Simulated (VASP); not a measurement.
## GaSb3: relaxation of cell and atoms with PBE

The system is GaSb3.

```
Ga Sb
1.0
     4.71290    0.00000    0.00000
     0.00000    4.71290    0.00000
     0.00000    0.00000    4.71290
Ga Sb
1 3
Direct
  0.00000 0.00000 0.00000
  0.00000 0.50000 0.50000
  0.50000 0.00000 0.50000
  0.50000 0.50000 0.00000
```

The cell was generated, and may not be a known phase.

```yaml
Program: VASP 6.6.1
Task: relaxation of cell and atoms
Functional: PBE
Potentials_or_basis: VASP PAW PBE potentials, release 64 (Ga_d, Sb)
Cutoff: 500 eV
k_mesh: 4 × 4 × 4
Occupations: gaussian, width 0.2 eV
Spin: no spin polarisation
Dipole_correction: no
Further_INCAR_settings: ALGO = Normal; EDIFF = 1e-07; IBRION = 2; EDIFFG = -0.08; NSW = 36; ISIF = 3
```

```
Pressure after relaxing : 0.3 GPa
Band gap on the k mesh  : zero (bands 14 and 15 overlap by 4.94 eV)
```

Final structure:
```
CELL_PARAMETERS angstrom
4.71290 0.00000 0.00000
0.00000 4.71290 0.00000
0.00000 0.00000 4.71290
ATOMIC_POSITIONS crystal
Ga 0.00000 0.00000 0.00000
Sb 0.00000 0.50000 0.50000
Sb 0.50000 0.00000 0.50000
Sb 0.50000 0.50000 0.00000
```

Levels at points of the mesh, in eV from the Fermi level:
| k point | band 12 | band 13 | band 14 | band 15 | band 16 | band 17 |
| --- | --- | --- | --- | --- | --- | --- |
| (0.00, 0.00, 0.00) | -4.28 | 0.81 | 0.81 | 0.81 | 1.77 | 1.77 |
| (0.50, 0.00, 0.00) | -2.01 | -2.01 | -1.02 | -0.80 | 1.83 | 2.50 |
| (0.50, 0.50, 0.00) | -1.40 | -1.29 | -1.05 | -1.01 | -1.01 | 0.89 |
| (0.50, 0.50, 0.50) | -4.98 | -4.98 | 3.93 | 3.93 | 4.21 | 4.21 |

Run time: 24 s on 1 thread of Intel(R) Xeon(R) Processor (Emerald Rapids) (shared host), peak memory 0.21 GiB.

Caveat: the relaxation stopped at its first step, so nothing moved; spin-orbit coupling is left out, which moves the levels of the heavy elements.
